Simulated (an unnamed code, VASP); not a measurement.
# One calculation of MnAs, two programs

The input POSCAR:

```
MnAs
1.0
    3.7100000000      0.0000000000      0.0000000000
   -1.8550000000      3.2129542500      0.0000000000
    0.0000000000      0.0000000000      5.6910000000
Mn As
2 2
Direct
    0.0000000000      0.0000000000      0.0000000000
    0.0000000000      0.0000000000      0.5000000000
    0.3333333300      0.6666666700      0.2500000000
    0.6666666700      0.3333333300      0.7500000000
```

INCAR.step1

```
  PREC = Accurate
  ENCUT = 520
  ISMEAR = -1
  SIGMA = 0.05
  LREAL = F
  LASPH = T
  NELM = 80
  NBANDS = 26
  GGA = PE
  ALGO = Normal
  EDIFF = 1E-4
  LWAVE = T
  LCHARG = F
```

The input INCAR.step2:

```
  PREC = Accurate
  ENCUT = 520
  EDIFF = 1E-6
  ISMEAR = -1
  SIGMA = 0.05
  LREAL = F
  LASPH = T
  NELM = 80
  ALGO = Normal
  ISIF = 2
  LWAVE = F
  LCHARG = F
  METAGGA = R2SCAN
  LMIXTAU = T
  NBANDS = 26
  ISTART = 1
```

The input KPOINTS:

```
regular mesh
0
Gamma
  10 10 6
```

Input for the unnamed code:

```yaml
crystal:
  lattice:
    - [3.71, 0.0, 0.0]
    - [-1.855, 3.21295425, 0.0]
    - [0.0, 0.0, 5.691]
  atoms:
    - { symbol: Mn, position: [0.0, 0.0, 0.0] }
    - { symbol: Mn, position: [0.0, 0.0, 0.5] }
    - { symbol: As, position: [0.33333333, 0.66666667, 0.25] }
    - { symbol: As, position: [0.66666667, 0.33333333, 0.75] }
  symmetry: { tolerance: 0.0003 }
hamiltonian:
  xc: r2scan
  pseudopotentials: { kind: paw, paw: { folder: soft_1 } }
basis:
  ecutwfc: 500
magnetization:
  spin_polarized: false
scf:
  occupations: { method: fermi_dirac, width: 0.05 }
kpoints:
  mp_grid: { grid: [10, 10, 6], shift: [0, 0, 0] }
output:
  forces: true
  stress: true
  eigenvalues: true
```

Alike in both runs: task single point; functional r2SCAN; k mesh 10 × 10 × 6; occupations fermi-dirac, width 0.05 eV; no spin polarisation.

|  | VASP | unnamed code |
| --- | --- | --- |
| version | VASP 6.6.1 | unnamed code |
| potentials or method | VASP PAW PBE potentials, release 64 (Mn_pv, As) | PAW plane waves |
| plane-wave cutoff (eV) | 520 | 500 |
| valence electrons in the cell | 36 | 60 |

|  | VASP | unnamed code | unnamed code less VASP |
| --- | --- | --- | --- |
| pressure (GPa) | -21.8 | -21.7 | +0.08 |
| traceless stress, the component that is largest in VASP (GPa) | -0.22 | -0.27 | -0.056 |

VASP's potentials were made for PBE, not for r2SCAN. With one functional, cell and mesh, what is left measures potentials, basis and numerics. VASP's potentials hold 36 valence electrons a cell and the unnamed code's 60, so a difference there can come from the potentials and not from the codes.

Run times:

- unnamed code: 26 s of wall time on 2 threads of an AMD EPYC 7571, started by `dft run input.yaml --threads 2 --pin off --max-ram 5632MiB --backend cpu --events-out ev --progress --plain --runs-dir out`.

Each run was timed once on a shared host, so it is rough. A run may also have computed things that aren't shown. The unnamed code was a development build. These times show the scale of the cost.
